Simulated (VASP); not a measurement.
# Rb in VASP: notebook

Aim: see how the results for Rb move with the level of theory and the settings. Levels: PBE, r2SCAN. Tasks: single point.

Program: VASP 6.6.1. These are calculated values, not measurements. Logs are shortened: lines on timing, memory, paths and dates and some standing lists are left out, and cuts for length are marked.

## (1) The cell of the first run

The typed cell holds 1 atom: a = 4.936 Å, b = 5.028 Å, c = 4.974 Å, α = 108.20°, β = 108.77°, γ = 111.11°.

## (2) Single point, PBE

INCAR

```
PREC     = Accurate       # precision mode
ENCUT    = 520            # plane-wave cutoff, eV
EDIFF    = 1E-6           # SCF threshold, eV
ISMEAR   = -1             # smearing method
SIGMA    = 0.05           # smearing width, eV
LREAL    = F              # projectors in reciprocal space
LASPH    = T              # aspherical terms in the spheres
NELM     = 80             # most SCF steps
ALGO     = Normal         # electronic algorithm
ISIF     = 2              # what is computed and relaxed
LWAVE    = F              # write WAVECAR
LCHARG   = F              # write CHGCAR
GGA      = PE             # functional
NBANDS   = 10             # bands
```

KPOINTS

```
Automatic mesh
0
Gamma
  5 5 5
```

POSCAR

```
Rb
1.0
   -2.9018470000      2.8693060000      2.7765070000
    2.9545430000     -2.8932210000      2.8593930000
    2.9098850000      2.9012590000     -2.8023810000
Rb
1
Direct
   -0.0056280000      0.0025700000     -0.0038240000
```

Potentials or basis: VASP PAW PBE potentials, release 64 (Rb_sv).

The run is started by

```bash
$ cat potpaw_PBE.64/Rb_sv/POTCAR > POTCAR
$ mpirun -np 1 vasp_std > vasp.out
```

OUTCAR:

```text
PREC = Accurate
   ENCUT = 520
   EDIFF = 1E-6
   ISMEAR = -1
   LREAL = F
   LASPH = T
   NELM = 80
   ISIF = 2
   GGA = PE

 ion  position               nearest neighbor table
   1  0.994  0.003  0.996-

  LATTYP: Found a triclinic cell.
 ALAT       =    13.0579971546
 B/A-ratio  =     0.6292313488
 C/A-ratio  =     0.3808959637
 COS(alpha) =     0.0022159822
 COS(beta)  =     0.2620429849
 COS(gamma) =     0.9489484565

  Lattice vectors:

 A1 = (  11.7208180000,  -5.7544890000,   0.1398980000)
 A2 = (   5.8563900000,  -5.7625270000,   0.0828860000)
 A3 = (   2.9098850000,   2.9012590000,  -2.8023810000)

Analysis of symmetry for initial positions (statically):
=====================================================================
 Subroutine PRICEL returns:
 Original cell was already a primitive cell.

 Routine SETGRP: Setting up the symmetry group for a
 triclinic supercell.

 Subroutine GETGRP returns: Found  2 space group operations
 (whereof  1 operations were pure point group operations)
 out of a pool of  2 trial point group operations.

The static configuration has the point symmetry C_1 .
 The point group associated with its full space group is S_2 .

Analysis of symmetry for dynamics (positions and initial velocities):
=====================================================================
 Subroutine PRICEL returns:
 Original cell was already a primitive cell.

 Routine SETGRP: Setting up the symmetry group for a
 triclinic supercell.

 Subroutine GETGRP returns: Found  2 space group operations
 (whereof  1 operations were pure point group operations)
 out of a pool of  2 trial point group operations.

The dynamic configuration has the point symmetry C_1 .
 The point group associated with its full space group is S_2 .

 Subroutine INISYM returns: Found  2 space group operations
 (whereof  1 operations are pure point group operations),
 and found     1 'primitive' translations

----------------------------------------------------------------------------------------

                                     Primitive cell

  volume of cell :      95.3517

  direct lattice vectors                    reciprocal lattice vectors
    -2.901847000  2.869306000  2.776507000    -0.001970935  0.174094973  0.178191122
     2.954543000 -2.893221000  2.859393000     0.168809224  0.000553370  0.175857922
     2.909885000  2.901259000 -2.802381000     0.170290763  0.173052206 -0.000857911

  length of vectors
     4.935850895  5.027542185  4.973738410     0.249128521  0.243768064  0.242789510

  position of ions in fractional coordinates (direct lattice)
     0.994372000  0.002570000  0.996176000

  ion indices of the primitive-cell ions
   primitive index   ion index
                 1           1

----------------------------------------------------------------------------------------

 KPOINTS: Automatic mesh

Automatic generation of k-mesh.
 Grid dimensions read from file:
 generate k-points for:    5    5    5

 Generating k-lattice:

  Cartesian coordinates                     Fractional coordinates (reciprocal lattice)
    -0.000394187  0.034818995  0.035638224     0.200000000 -0.000000000  0.000000000
     0.033761845  0.000110674  0.035171584     0.000000000  0.200000000 -0.000000000
     0.034058153  0.034610441 -0.000171582    -0.000000000  0.000000000  0.200000000

  Length of vectors
     0.049825704  0.048753613  0.048557902

  Shift w.r.t. Gamma in fractional coordinates (k-lattice)
     0.000000000  0.000000000  0.000000000

 Subroutine IBZKPT returns following result:
 ===========================================

 Found     63 irreducible k-points:

 Following reciprocal coordinates:
            Coordinates               Weight
  0.000000  0.000000  0.000000      1.000000
  0.200000  0.000000  0.000000      2.000000
  0.400000  0.000000  0.000000      2.000000
  0.000000  0.200000 -0.000000      2.000000
  0.200000  0.200000 -0.000000      2.000000
  0.400000  0.200000  0.000000      2.000000
[... 16 lines left out ...]
 -0.200000  0.200000  0.200000      2.000000
 -0.000000  0.400000  0.200000      2.000000
 [... further k-points ...]
   k-points           NKPTS =     63   k-points in BZ     NKDIM =     63   number of bands    NBANDS=     10
   number of dos      NEDOS =    301   number of ions     NIONS =      1
   total plane-waves  NPLWV =  64000
   dimension x,y,z NGX =    40 NGY =   40 NGZ =   40
   dimension x,y,z NGXF=    80 NGYF=   80 NGZF=   80
   ions per type =               1
   NGX,Y,Z   is equivalent  to a cutoff of  13.47, 13.23, 13.37 a.u.
   NGXF,Y,Z  is equivalent  to a cutoff of  26.95, 26.45, 26.74 a.u.
 SYSTEM =  unknown system
   PREC   = accura    normal or accurate (medium, high low for compatibility)
   ISTART =      0    job   : 0-new  1-cont  2-samecut
   ICHARG =      2    charge: 1-file 2-atom 10-const
   ISPIN  =      1    spin polarized calculation?
   LNONCOLLINEAR =      F non collinear calculations
   LSORBIT =      F    spin-orbit coupling
   LASPH  =      T    aspherical Exc in radial PAW
   ENCUT  =  520.0 eV  38.22 Ry    6.18 a.u.   9.18  9.35  9.25*2*pi/ulx,y,z
   NELM   =     80;   NELMIN=  2; NELMDL= -5     # of ELM steps
   EDIFF  = 0.1E-05   stopping-criterion for ELM
   LREAL  =      F    real-space projection
   EDIFFG = 0.1E-04   stopping-criterion for IOM
   NSW    =      0    number of steps for IOM
   IBRION =     -1    ionic relax: 0-MD 1-quasi-New 2-CG
   NFREE  =      0    steps in history (QN), initial steepest desc. (CG)
   ISIF   =      2    stress and relaxation
   ISYM   =      2    0-nonsym 1-usesym 2-fastsym
   POTIM  = 0.5000    time-step for ionic-motion
   TEBEG  =    0.0;   TEEND  =   0.0 temperature during run
   PSTRESS=    0.0 pullay stress
   NELECT =       9.0000    total number of electrons
   NUPDOWN=      -1.0000    fix difference up-down
   EMIN   =  10.00;   EMAX   =-10.00  energy-range for DOS
   EFERMI =   0.00;   METHOD = LEGACY
   ISMEAR =    -1;   SIGMA  =   0.05  broadening in eV -4-tet -1-fermi 0-gaus
   EFERMI_NEDOS =   21; number of points for ismear=-14 and -15
   IALGO  =     38    algorithm
   IMIX   =      4    mixing-type and parameters
     AMIX     =   0.40;   BMIX     =  1.00
     AMIX_MAG =   1.60;   BMIX_MAG =  1.00
  volume/ion in A,a.u.               =      95.35       643.47
  Fermi-wavevector in a.u.,A,eV,Ry     =   0.745383  1.408570  7.559339  0.555596
  Thomas-Fermi vector in A             =   1.840957
   LORBIT       =      0    0 simple, 1 ext, 2 COOP (PROOUT), +10 PAW based schemes
   GGA     = PE    functional components
   LHFCALC =     F    Hartree Fock is set to
   AEXX    =    0.0000 exact exchange contribution
   IVDW    =     0    specifies the selected vdW correction
   LEPSILON=     F    determine dielectric tensor
   LRPA    =     F    only Hartree local field effects (RPA)
 non-spin polarized calculation
  energy-cutoff  :      520.00
  volume of cell :       95.35
 maximum number of plane-waves:      2581
 NGX is ok and might be reduce to    40

 number of electron       9.0000000 magnetization

 Free energy of the ion-electron system (eV)
  ---------------------------------------------------
  ext. energy  EPLUGINS =         0.00000000
  ---------------------------------------------------
  free energy    TOTEN  =        -0.94360291 eV

  energy without entropy =       -0.93310815  energy(sigma->0) =       -0.93835553

 E-fermi :  -0.0573     XC(G=0):  -5.3551

 val. band max:       -0.0649362057   @ k =  -0.4000   0.4000   0.2000
 cond. band min:      -0.0383908749   @ k =  -0.4000   0.2000   0.4000
 fundamental gap:      0.0265453307
 Fermi energy:        -0.0572951195

 k-point     1 :       0.0000    0.0000    0.0000
  band No.  band energies     occupation
      1     -29.0189      2.00000
      2     -13.0658      2.00000
      3     -13.0652      2.00000
      4     -13.0643      2.00000
      5      -2.0002      2.00000
      6       3.4333      0.00000
      7       3.5583      0.00000
      8       3.6448      0.00000
      9       4.3325      0.00000
     10       4.5696      0.00000

 k-point     2 :       0.2000    0.0000    0.0000
  band No.  band energies     occupation
      1     -29.0177      2.00000
      2     -13.0939      2.00000
      3     -13.0752      2.00000
      4     -13.0658      2.00000
      5      -1.5445      2.00000
      6       2.8047      0.00000
      7       2.9984      0.00000
      8       3.8820      0.00000
      9       4.2566      0.00000
     10       4.3024      0.00000

 k-point     3 :       0.4000    0.0000    0.0000
  band No.  band energies     occupation
      1     -29.0158      2.00000
      2     -13.1397      2.00000
      3     -13.0916      2.00000
      4     -13.0663      2.00000
      5      -0.3448      1.99366
      6       1.2886      0.00000
      7       2.4640      0.00000
      8       4.2245      0.00000
      9       4.5486      0.00000
     10       4.9856      0.00000

 k-point     4 :       0.0000    0.2000   -0.0000
  band No.  band energies     occupation
      1     -29.0179      2.00000
      2     -13.0929      2.00000
      3     -13.0739      2.00000
      4     -13.0647      2.00000
      5      -1.5644      2.00000
      6       2.6797      0.00000
      7       3.0337      0.00000
      8       3.9782      0.00000
      9       4.2868      0.00000
     10       4.3913      0.00000
[... 222 lines left out ...]
 k-point    22 :      -0.4000    0.2000    0.2000
  band No.  band energies     occupation
      1     -29.0162      2.00000
      2     -13.1271      2.00000
      3     -13.0865      2.00000
      4     -13.0707      2.00000
      5      -0.7372      2.00000
      6       1.9135      0.00000
      7       2.3607      0.00000
      8       4.1106      0.00000
      9       4.2102      0.00000
     10       4.8773      0.00000

 k-point    23 :      -0.2000    0.2000    0.2000
  band No.  band energies     occupation
      1     -29.0168      2.00000
      2     -13.0957      2.00000
      3     -13.0851      2.00000
      4     -13.0835      2.00000
      5      -1.1637      2.00000
      6       2.6514      0.00000
      7       2.9615      0.00000
      8       3.1073      0.00000
      9       4.1659      0.00000
     10       4.7599      0.00000

 k-point    24 :      -0.0000    0.4000    0.2000
  band No.  band energies     occupation
      1     -29.0156      2.00000
      2     -13.1335      2.00000
      3     -13.1019      2.00000
      4     -13.0724      2.00000
      5       0.4801      0.00004
      6       0.7411      0.00000
      7       1.9148      0.00000
      8       3.7796      0.00000
      9       4.6982      0.00000
     10       4.9653      0.00000

 [... further k-points ...]
[... 5 lines left out ...]
  --------------------------------------------------------------------------------------
  -------------------------------------------------------------------------------------
  Total       -0.0231533     -0.0799305     -0.1231079     -0.0040063      0.0116016     -0.0252720
  in kB       -0.3890401     -1.3430576     -2.0685594     -0.0673168      0.1949400     -0.4246409
  external PRESSURE =      -1.2668857 kB  Pullay stress =       0.0000000 kB

 VOLUME and BASIS-vectors are now :
 -----------------------------------------------------------------------------
  energy-cutoff  :      520.00
  volume of cell :       95.35
      direct lattice vectors                 reciprocal lattice vectors
    -2.901847000  2.869306000  2.776507000    -0.001970935  0.174094973  0.178191122
     2.954543000 -2.893221000  2.859393000     0.168809224  0.000553370  0.175857922
     2.909885000  2.901259000 -2.802381000     0.170290763  0.173052206 -0.000857911

 POSITION                                       TOTAL-FORCE (eV/Angst)
 -----------------------------------------------------------------------------------
      0.02084      5.73589     -0.02344        -0.000000      0.000000      0.000000
 -----------------------------------------------------------------------------------
    total drift:                               -0.000000     -0.000000      0.000000

  FREE ENERGIE OF THE ION-ELECTRON SYSTEM (eV)
  ---------------------------------------------------
  free  energy   TOTEN  =        -0.9436029099 eV

  energy  without entropy=       -0.9331081522  energy(sigma->0) =       -0.93835553
```

It took 31 s on 1 thread of Intel Xeon Platinum 8559C (Emerald Rapids), shared host; peak memory 0.25 GiB.

Results:

* Free energy: -0.9436 eV
* Pressure: -0.1 GPa
* Band gap on the k mesh: zero (an odd number of electrons rules out a gap without spin polarisation)

## (3) Single point, PBE

INCAR

```
SYSTEM = Rb
  PREC = Accurate
  ENCUT = 520
  EDIFF = 1E-7
  ISMEAR = -1
  SIGMA = 0.05
  LREAL = .FALSE.
  LASPH = .TRUE.
  NELM = 100
  ALGO = Normal
  ISIF = 2
  LWAVE = .FALSE.
  LCHARG = .FALSE.
  GGA = PE
  NBANDS = 10
```

KPOINTS

```
regular mesh
0
G
  9 9 9
  0 0 0
```

POSCAR

```
Rb
1.0
   -2.9545118615      2.9545118615      2.7308451955
    2.9545118615     -2.9545118615      2.7308451955
    2.9545118615      2.9545118615     -2.7308451955
Rb
1
Direct
    0.0000000000      0.0000000000      0.0000000000
```

Potentials or basis: VASP PAW PBE potentials, release 64 (Rb_sv).

The run is started by

```bash
$ cat potpaw_PBE.64/Rb_sv/POTCAR > POTCAR
$ mpirun -np 1 vasp_std > vasp.out
```

It took 38 s on 1 thread of Intel Xeon Platinum 8559C (Emerald Rapids), shared host; peak memory 0.26 GiB.

It converged, with:

* Free energy: -0.9400 eV
* Pressure: -0.1 GPa
* Band gap on the k mesh: zero (an odd number of electrons rules out a gap without spin polarisation)

Levels at points of the mesh, in eV from the Fermi level:
| k point | band 3 | band 4 | band 5 | band 6 | band 7 | band 8 |
| --- | --- | --- | --- | --- | --- | --- |
| (0.00, 0.00, 0.00) | -12.99 | -12.99 | -1.93 | 3.37 | 3.77 | 3.77 |

## (4) Single point, r2SCAN

POSCAR

```
Rb
1.0
   -2.9018470000      2.8693060000      2.7765070000
    2.9545430000     -2.8932210000      2.8593930000
    2.9098850000      2.9012590000     -2.8023810000
Rb
1
Direct
   -0.0056280000      0.0025700000     -0.0038240000
```

INCAR.step1

```
ALGO = Normal
EDIFF = 1E-4
ENCUT = 520
GGA = PE
ISMEAR = 0
LASPH = T
LCHARG = F
LREAL = F
LWAVE = T
NBANDS = 10
NELM = 100
PREC = Accurate
SIGMA = 0.1
```

INCAR.step2

```
ALGO = Normal
EDIFF = 1E-6
ENCUT = 520
ISIF = 2
ISMEAR = 0
ISTART = 1
LASPH = T
LCHARG = F
LMIXTAU = T
LREAL = F
LWAVE = F
METAGGA = R2SCAN
NBANDS = 10
NELM = 100
PREC = Accurate
SIGMA = 0.1
```

KPOINTS

```
k-points
0
Gamma
  5 5 5
```

The run is started by

```bash
$ cat potpaw_PBE.64/Rb_sv/POTCAR > POTCAR
$ cp INCAR.step1 INCAR
$ mpirun -np 1 vasp_std > vasp.out
$ cp INCAR.step2 INCAR
$ mpirun -np 1 vasp_std > vasp.out
```

Wall time 2.4 min (1 thread of Intel Xeon Platinum 8559C (Emerald Rapids), shared host); peak memory 0.27 GiB.

Results (log left out):

```
Free energy            : -13.9251 eV
Pressure               : 0.0 GPa
Band gap on the k mesh : zero (an odd number of electrons rules out a gap without spin polarisation)
```

Stress tensor (GPa, compression positive):
```
 0.09 -0.01 -0.04
-0.01 -0.04  0.02
-0.04  0.02 -0.13
```

Levels at points of the mesh, in eV from the Fermi level:
```tsv
k point	band 1	band 2	band 3	band 4	band 5	band 6	band 7	band 8
(0.00, 0.00, 0.00)	-30.14	-13.63	-13.63	-13.63	-2.07	3.91	4.05	4.14
```

Caveat: the PAW data sets were made with another functional, which shifts forces and pressure a little.

## (5) Single point, r2SCAN

POSCAR is that of step 4.

INCAR.step1

```
SYSTEM = Rb
ALGO = Normal
EDIFF = 1E-4
ENCUT = 520
GGA = PE
ISMEAR = 0
LASPH = .TRUE.
LCHARG = .FALSE.
LREAL = .FALSE.
LWAVE = .TRUE.
NBANDS = 10
NELM = 60
PREC = Accurate
SIGMA = 0.1
```

INCAR.step2

```
SYSTEM = Rb
ALGO = Normal
EDIFF = 1E-6
ENCUT = 520
ISIF = 2
ISMEAR = 0
ISTART = 1
LASPH = .TRUE.
LCHARG = .FALSE.
LMIXTAU = .TRUE.
LREAL = .FALSE.
LWAVE = .FALSE.
METAGGA = R2SCAN
NBANDS = 10
NELM = 60
PREC = Accurate
SIGMA = 0.1
```

KPOINTS

```
k-points
0
G
  5 5 5
  0 0 0
```

The run is started by

```bash
$ cat potpaw_PBE.64/Rb_sv/POTCAR > POTCAR
$ cp INCAR.step1 INCAR
$ mpirun -np 1 vasp_std > vasp.out
$ cp INCAR.step2 INCAR
$ mpirun -np 1 vasp_std > vasp.out
```

Run time: 2.2 min. Hardware: 1 thread of Intel Xeon Platinum 8559C (Emerald Rapids), shared host; peak memory 0.27 GiB.

It converged, with:

```
Free energy            : -13.9251 eV
Pressure               : 0.0 GPa
Band gap on the k mesh : zero (an odd number of electrons rules out a gap without spin polarisation)
```

Stress tensor (GPa, compression positive):
```
 0.09 -0.01 -0.04
-0.01 -0.04  0.02
-0.04  0.02 -0.13
```

Levels at points of the mesh, in eV from the Fermi level:
```csv
k point,band 2,band 3,band 4,band 5,band 6,band 7
"(0.00, 0.00, 0.00)",-13.63,-13.63,-13.63,-2.07,3.91,4.05
```

Caveat: the PAW data sets were made with another functional, which shifts forces and pressure a little.

## (6) Summary

| level | cell | k mesh | smearing | gap on the mesh (eV) | pressure (GPa) |
| --- | --- | --- | --- | --- | --- |
| PBE | a = 4.936, b = 5.028, c = 4.974 Å, angles 108.2, 108.8, 111.1°, 1 atom | 5 × 5 × 5 | fermi-dirac 0.05 eV | none | -0.1 |
| PBE | a = 4.992 Å, angles 107.4, 107.4, 113.7°, 1 atom | 9 × 9 × 9 | fermi-dirac 0.05 eV | none | -0.1 |
| r2SCAN | a = 4.936, b = 5.028, c = 4.974 Å, angles 108.2, 108.8, 111.1°, 1 atom | 5 × 5 × 5 | gaussian 0.1 eV | none | 0.0 |

Alike in all rows: task single point; potentials or basis VASP PAW PBE potentials, release 64 (Rb_sv); no spin polarisation; cutoff (eV) 520.

Caveats: the PAW data sets were made with another functional, which shifts forces and pressure a little (at least some runs).

Absolute energies hang on the potentials; compare differences alone.

The gap in the log of VASP goes by the Fermi energy; the results here count the filled bands.